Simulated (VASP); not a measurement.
# TaN (C2) in VASP: further runs

Runs on TaN. Level: PBEsol. Tasks: single point.

All numbers are computed with VASP 6.6.1; they aren't measurements. Logs are shortened: lines on timing, memory, paths and dates and some standing lists are left out, and cuts for length are marked.

### Step 1. The cell of the first run

The structure is monoclinic, space group C2 (No. 5). The conventional cell has a = 2.924 Å, b = 5.064 Å, c = 2.874 Å, α = 90.00°, β = 92.58°, γ = 90.00°. Ta (site symmetry 2) has 6 N at 2.18 to 2.26 Å and 8 Ta at 2.87 to 2.92 Å within 3.0 Å. Within 3.0 Å of N (site symmetry 2) lie 6 Ta at 2.18 to 2.26 Å and 8 N at 2.87 to 2.92 Å.

### Step 2. Single point, PBEsol (shear of c along a, cell held: +4.5 %, then relaxed in part)

The input, INCAR:

```
PREC = Accurate
ENCUT = 520
EDIFF = 1E-6
ISMEAR = 0
SIGMA = 0.1
LREAL = False
LASPH = True
NELM = 60
ALGO = Fast
ISIF = 2
LWAVE = False
LCHARG = True
GGA = PS
LELF = True
LVHAR = True
NBANDS = 15
```

The input, KPOINTS:

```
Automatic mesh
0
Gamma
  24 24 18
```

The input, POSCAR:

```
TaN
1.0
    2.9239890447      0.0000000000      0.0000000000
   -1.4619945224      2.5322487931      0.0000000000
    0.1291827439      0.0000000000      2.8707276427
Ta N
1 1
Direct
    0.3329502541      0.6659005082      0.5000000000
    0.0003830793      0.0007661585      0.0000000000
```

Potentials or basis: VASP PAW PBE potentials, release 64 (Ta_pv, N).

Command:

```console
$ cat potpaw_PBE.64/Ta_pv/POTCAR potpaw_PBE.64/N/POTCAR > POTCAR
$ mpirun -np 1 vasp_std > vasp.out
```

OUTCAR:

```text
PREC = Accurate
   ENCUT = 520
   EDIFF = 1E-6
   ISMEAR = 0
   LREAL = False
   LASPH = True
   NELM = 60
   ISIF = 2
   GGA = PS

 ion  position               nearest neighbor table
   1  0.333  0.666  0.500-   2 2.18   2 2.18   2 2.21   2 2.21   2 2.26   2 2.26
   2  0.000  0.001  0.000-   1 2.18   1 2.18   1 2.21   1 2.21   1 2.26   1 2.26

  LATTYP: Found a base centered monoclinic cell.
 ALAT       =     2.9239890447
 B/A-ratio  =     1.7320508076
 C/A-ratio  =     0.9827782322
 COS(beta)  =    -0.0449545066

  Lattice vectors:

 A1 = (  -1.4619945224,   2.5322487931,   0.0000000000)
 A2 = (  -1.4619945223,  -2.5322487931,   0.0000000000)
 A3 = (   0.1291827439,   0.0000000000,   2.8707276427)

Analysis of symmetry for initial positions (statically):
=====================================================================
 Subroutine PRICEL returns:
 Original cell was already a primitive cell.

 Routine SETGRP: Setting up the symmetry group for a
 base centered monoclinic supercell.

 Subroutine GETGRP returns: Found  2 space group operations
 (whereof  2 operations were pure point group operations)
 out of a pool of  4 trial point group operations.

The static configuration has the point symmetry C_2 .

Analysis of symmetry for dynamics (positions and initial velocities):
=====================================================================
 Subroutine PRICEL returns:
 Original cell was already a primitive cell.

 Routine SETGRP: Setting up the symmetry group for a
 base centered monoclinic supercell.

 Subroutine GETGRP returns: Found  2 space group operations
 (whereof  2 operations were pure point group operations)
 out of a pool of  4 trial point group operations.

The dynamic configuration has the point symmetry C_2 .

 Subroutine INISYM returns: Found  2 space group operations
 (whereof  2 operations are pure point group operations),
 and found     1 'primitive' translations

----------------------------------------------------------------------------------------

                                     Primitive cell

  volume of cell :      21.2556

  direct lattice vectors                    reciprocal lattice vectors
     2.923989045  0.000000000  0.000000000     0.341998545  0.197452952 -0.015389935
    -1.461994522  2.532248793  0.000000000     0.000000000  0.394905904  0.000000000
     0.129182744  0.000000000  2.870727643     0.000000000  0.000000000  0.348343739

  length of vectors
     2.923989045  2.923989045  2.873632784     0.395205672  0.394905904  0.348343739

  position of ions in fractional coordinates (direct lattice)
     0.332950254  0.665900508  0.500000000
     0.000383079  0.000766158  0.000000000

  ion indices of the primitive-cell ions
   primitive index   ion index
                 1           1
                 2           2

----------------------------------------------------------------------------------------

 KPOINTS: Automatic mesh

Automatic generation of k-mesh.
 Grid dimensions read from file:
 generate k-points for:   24   24   18

 Generating k-lattice:

  Cartesian coordinates                     Fractional coordinates (reciprocal lattice)
     0.014249939  0.008227206 -0.000641247     0.041666667  0.000000000 -0.000000000
     0.000000000  0.016454413  0.000000000     0.000000000  0.041666667  0.000000000
     0.000000000  0.000000000  0.019352430     0.000000000  0.000000000  0.055555556

  Length of vectors
     0.016466903  0.016454413  0.019352430

  Shift w.r.t. Gamma in fractional coordinates (k-lattice)
     0.000000000  0.000000000  0.000000000

 Subroutine IBZKPT returns following result:
 ===========================================

 Found   2714 irreducible k-points:

 Following reciprocal coordinates:
            Coordinates               Weight
  0.000000  0.000000  0.000000      1.000000
  0.041667 -0.000000 -0.000000      4.000000
  0.083333 -0.000000 -0.000000      4.000000
  0.125000 -0.000000 -0.000000      4.000000
  0.166667 -0.000000  0.000000      4.000000
  0.208333 -0.000000 -0.000000      4.000000
[... 16 lines left out ...]
  0.375000  0.041667  0.000000      4.000000
  0.416667  0.041667 -0.000000      4.000000
 [... further k-points ...]
   k-points           NKPTS =   2714   k-points in BZ     NKDIM =   2714   number of bands    NBANDS=     15
   number of dos      NEDOS =    301   number of ions     NIONS =      2
   total plane-waves  NPLWV =  13824
   dimension x,y,z NGX =    24 NGY =   24 NGZ =   24
   dimension x,y,z NGXF=    48 NGYF=   48 NGZF=   48
   ions per type =               1   1
   NGX,Y,Z   is equivalent  to a cutoff of  13.65, 13.65, 13.88 a.u.
   NGXF,Y,Z  is equivalent  to a cutoff of  27.29, 27.29, 27.77 a.u.
 SYSTEM =  unknown system
   PREC   = accura    normal or accurate (medium, high low for compatibility)
   ISTART =      0    job   : 0-new  1-cont  2-samecut
   ICHARG =      2    charge: 1-file 2-atom 10-const
   ISPIN  =      1    spin polarized calculation?
   LNONCOLLINEAR =      F non collinear calculations
   LSORBIT =      F    spin-orbit coupling
   LASPH  =      T    aspherical Exc in radial PAW
   ENCUT  =  520.0 eV  38.22 Ry    6.18 a.u.   5.44  5.44  5.34*2*pi/ulx,y,z
   NELM   =     60;   NELMIN=  2; NELMDL= -5     # of ELM steps
   EDIFF  = 0.1E-05   stopping-criterion for ELM
   LREAL  =      F    real-space projection
   EDIFFG = 0.1E-04   stopping-criterion for IOM
   NSW    =      0    number of steps for IOM
   IBRION =     -1    ionic relax: 0-MD 1-quasi-New 2-CG
   NFREE  =      0    steps in history (QN), initial steepest desc. (CG)
   ISIF   =      2    stress and relaxation
   ISYM   =      2    0-nonsym 1-usesym 2-fastsym
   POTIM  = 0.5000    time-step for ionic-motion
   TEBEG  =    0.0;   TEEND  =   0.0 temperature during run
   PSTRESS=    0.0 pullay stress
   NELECT =      16.0000    total number of electrons
   NUPDOWN=      -1.0000    fix difference up-down
   EMIN   =  10.00;   EMAX   =-10.00  energy-range for DOS
   EFERMI =   0.00;   METHOD = LEGACY
   ISMEAR =     0;   SIGMA  =   0.10  broadening in eV -4-tet -1-fermi 0-gaus
   EFERMI_NEDOS =   21; number of points for ismear=-14 and -15
   IALGO  =     68    algorithm
   IMIX   =      4    mixing-type and parameters
     AMIX     =   0.40;   BMIX     =  1.00
     AMIX_MAG =   1.60;   BMIX_MAG =  1.00
  volume/ion in A,a.u.               =      10.63        71.72
  Fermi-wavevector in a.u.,A,eV,Ry     =   1.489213  2.814204 30.174390  2.217755
  Thomas-Fermi vector in A             =   2.602150
   LORBIT       =      0    0 simple, 1 ext, 2 COOP (PROOUT), +10 PAW based schemes
   GGA     = PS    functional components
   LHFCALC =     F    Hartree Fock is set to
   AEXX    =    0.0000 exact exchange contribution
   IVDW    =     0    specifies the selected vdW correction
   LEPSILON=     F    determine dielectric tensor
   LRPA    =     F    only Hartree local field effects (RPA)
 non-spin polarized calculation
 RMM-DIIS sequential band-by-band and
 Gauss-broadening in eV      SIGMA  =   0.10
  energy-cutoff  :      520.00
  volume of cell :       21.26
 maximum number of plane-waves:       594
 NGX is ok and might be reduce to    24

 number of electron      16.0000001 magnetization

 Free energy of the ion-electron system (eV)
  ---------------------------------------------------
  ext. energy  EPLUGINS =         0.00000000
  ---------------------------------------------------
  free energy    TOTEN  =       -23.77107801 eV

  energy without entropy =      -23.77071274  energy(sigma->0) =      -23.77089538

 E-fermi :   8.2101     XC(G=0): -13.5798

 val. band max:        8.2005106161   @ k =   0.0417  -0.0000   0.4444
 cond. band min:       8.2153838552   @ k =   0.0417  -0.0000   0.3333
 fundamental gap:      0.0148732392
 Fermi energy:         8.2101108808

 k-point     1 :       0.0000    0.0000    0.0000
  band No.  band energies     occupation
      1     -26.5041      2.00000
      2     -26.2266      2.00000
      3     -26.2257      2.00000
      4      -9.6032      2.00000
      5       3.6037      2.00000
      6       3.6165      2.00000
      7       3.9594      2.00000
      8       5.3130      2.00000
      9      10.4535      0.00000
     10      11.7044      0.00000
     11      11.7124      0.00000
     12      12.5220      0.00000
     13      12.5642      0.00000
     14      21.4361      0.00000
     15      24.5252      0.00000

 k-point     2 :       0.0417   -0.0000   -0.0000
  band No.  band energies     occupation
      1     -26.5016      2.00000
      2     -26.2468      2.00000
      3     -26.2303      2.00000
      4      -9.5652      2.00000
      5       3.4841      2.00000
      6       3.6418      2.00000
      7       4.0182      2.00000
      8       5.2590      2.00000
      9      10.5886      0.00000
     10      11.6456      0.00000
     11      11.7255      0.00000
     12      12.4994      0.00000
     13      12.5929      0.00000
     14      21.4279      0.00000
     15      24.6026      0.00000

 k-point     3 :       0.0833   -0.0000   -0.0000
  band No.  band energies     occupation
      1     -26.4942      2.00000
      2     -26.3063      2.00000
      3     -26.2429      2.00000
      4      -9.4534      2.00000
      5       3.1739      2.00000
      6       3.7240      2.00000
      7       4.1590      2.00000
      8       5.1095      2.00000
      9      10.9444      0.00000
     10      11.4746      0.00000
     11      11.7619      0.00000
     12      12.4389      0.00000
     13      12.6975      0.00000
     14      21.4036      0.00000
     15      24.8256      0.00000

 k-point     4 :       0.1250   -0.0000   -0.0000
  band No.  band energies     occupation
      1     -26.4824      2.00000
      2     -26.3995      2.00000
      3     -26.2629      2.00000
      4      -9.2750      2.00000
      5       2.7493      2.00000
      6       3.8521      2.00000
      7       4.3448      2.00000
      8       4.9046      2.00000
      9      11.1185      0.00000
     10      11.4674      0.00000
     11      11.8751      0.00000
     12      12.3659      0.00000
     13      12.8816      0.00000
     14      21.3293      0.00000
     15      21.7216      0.00000
[... 307 lines left out ...]
 k-point    22 :       0.3333    0.0417   -0.0000
  band No.  band energies     occupation
      1     -27.1188      2.00000
      2     -26.4363      2.00000
      3     -26.3820      2.00000
      4      -7.7098      2.00000
      5       0.3946      2.00000
      6       3.2945      2.00000
      7       4.6259      2.00000
      8       5.2943      2.00000
      9      10.8688      0.00000
     10      11.3441      0.00000
     11      12.9787      0.00000
     12      13.6797      0.00000
     13      14.9960      0.00000
     14      21.7284      0.00000
     15      24.1041      0.00000

 k-point    23 :       0.3750    0.0417    0.0000
  band No.  band energies     occupation
      1     -27.2118      2.00000
      2     -26.4595      2.00000
      3     -26.3681      2.00000
      4      -7.4757      2.00000
      5       0.1468      2.00000
      6       3.1248      2.00000
      7       4.5994      2.00000
      8       5.2838      2.00000
      9      11.1209      0.00000
     10      11.5024      0.00000
     11      13.2061      0.00000
     12      13.7093      0.00000
     13      15.3993      0.00000
     14      21.2058      0.00000
     15      23.9780      0.00000

 k-point    24 :       0.4167    0.0417   -0.0000
  band No.  band energies     occupation
      1     -27.2768      2.00000
      2     -26.4758      2.00000
      3     -26.3582      2.00000
      4      -7.3058      2.00000
      5      -0.0228      2.00000
      6       3.0085      2.00000
      7       4.5346      2.00000
      8       5.2867      2.00000
      9      11.0935      0.00000
     10      11.9701      0.00000
     11      13.3412      0.00000
     12      13.7001      0.00000
     13      15.7994      0.00000
     14      20.4088      0.00000
     15      24.0903      0.00000

 [... further k-points ...]
[... 5 lines left out ...]
  --------------------------------------------------------------------------------------
  -------------------------------------------------------------------------------------
  Total        0.1887933      0.1499864      0.2560429     -0.0000000      0.0000000     -1.5254536
  in kB       14.2305933     11.3054653     19.2996414     -0.0000000      0.0000000   -114.9834910
  external PRESSURE =      14.9452333 kB  Pullay stress =       0.0000000 kB

 VOLUME and BASIS-vectors are now :
 -----------------------------------------------------------------------------
  energy-cutoff  :      520.00
  volume of cell :       21.26
      direct lattice vectors                 reciprocal lattice vectors
     2.923989045  0.000000000  0.000000000     0.341998545  0.197452952 -0.015389935
    -1.461994522  2.532248793  0.000000000     0.000000000  0.394905904  0.000000000
     0.129182744  0.000000000  2.870727643     0.000000000  0.000000000  0.348343739

 POSITION                                       TOTAL-FORCE (eV/Angst)
 -----------------------------------------------------------------------------------
      0.06459      1.68623      1.43536         0.000000     -0.000259      0.000000
      0.00000      0.00194      0.00000        -0.000000      0.000259      0.000000
 -----------------------------------------------------------------------------------
    total drift:                               -0.000000     -0.000001     -0.000000

  FREE ENERGIE OF THE ION-ELECTRON SYSTEM (eV)
  ---------------------------------------------------
  free  energy   TOTEN  =       -23.7710780147 eV

  energy  without entropy=      -23.7707127353  energy(sigma->0) =      -23.77089538
```

It took 16 min on 1 thread of Oxide Virtual Turin-like, shared host; peak memory 0.86 GiB.

Results:

| Quantity | Value |
| --- | --- |
| Free energy | -23.7711 eV |
| Pressure | 1.5 GPa |
| Band gap on the k mesh | zero (bands 8 and 9 overlap by 0.30 eV) |

Stress tensor (GPa, compression positive):
```
  1.42   0.00 -11.50
  0.00   1.13   0.00
-11.50   0.00   1.93
```

Caveat: the cell differs from its parent crystal (shear of c along a, cell held: +4.5 %, then relaxed in part); the PAW data sets were made with another functional, which shifts forces and pressure a little; spin-orbit coupling is left out, which moves the levels of the heavy elements.

### Step 3. Single point, PBEsol (shear of c along a, cell held: +6.0 %, then relaxed in part)

The input, INCAR:

```
SYSTEM = TaN
ALGO = Fast
EDIFF = 1E-7
ENCUT = 520
GGA = PS
ISIF = 2
ISMEAR = 0
LASPH = .TRUE.
LCHARG = .TRUE.
LELF = .TRUE.
LREAL = .FALSE.
LVHAR = .TRUE.
LWAVE = .FALSE.
NBANDS = 15
NELM = 60
PREC = Accurate
SIGMA = 0.1
```

The input, KPOINTS:

```
k-points
0
G
  24 24 18
  0 0 0
```

The input, POSCAR:

```
TaN
1.0
    2.9239890447      0.0000000000      0.0000000000
   -1.4619945224      2.5322487931      0.0000000000
    0.1722436586      0.0000000000      2.8707276427
Ta N
1 1
Direct
    0.3326534294      0.6653068588      0.5000000000
    0.0006799039      0.0013598079      0.0000000000
```

Potentials or basis: VASP PAW PBE potentials, release 64 (Ta_pv, N).

Command:

```console
$ cat potpaw_PBE.64/Ta_pv/POTCAR potpaw_PBE.64/N/POTCAR > POTCAR
$ mpirun -np 1 vasp_std > vasp.out
```

It took 15 min on 1 thread of Oxide Virtual Turin-like, shared host; peak memory 0.87 GiB.

The run converged. Its results:

```yaml
Free_energy: -23.7445 eV
Pressure: 2.0 GPa
Band_gap_on_the_k_mesh: zero (bands 8 and 9 overlap by 0.29 eV)
```

Stress tensor (GPa, compression positive):
```
  1.90   0.00 -15.25
  0.00   1.39   0.00
-15.25   0.00   2.63
```

Levels at points of the mesh, in eV from the Fermi level:
```
           k point  band 4  band 5  band 6  band 7  band 8  band 9  band 10  band 11  band 12  band 13
(0.00, 0.00, 0.00)  -17.81   -4.62   -4.59   -4.24   -2.89    2.16     3.40     3.44     4.43     4.49
(0.50, 0.00, 0.00)  -15.43   -8.34   -5.29   -3.47   -3.15    2.93     4.29     5.19     5.50     7.63
(0.00, 0.50, 0.00)  -15.41   -8.38   -5.28   -3.50   -3.14    2.64     4.50     5.18     5.66     7.67
(0.00, 0.00, 0.50)  -15.03   -9.44   -3.79   -3.73   -0.11   -0.07     2.35     3.45     3.51     8.35
(0.50, 0.00, 0.50)  -15.77   -7.40   -6.25   -5.75   -0.24    4.30     5.46     6.16     7.31    10.30
(0.00, 0.50, 0.50)  -15.79   -7.38   -6.19   -5.71   -0.29    4.27     5.49     6.20     7.16    10.42
```

Caveat: the cell differs from its parent crystal (shear of c along a, cell held: +6.0 %, then relaxed in part); the PAW data sets were made with another functional, which shifts forces and pressure a little; spin-orbit coupling is left out, which moves the levels of the heavy elements.
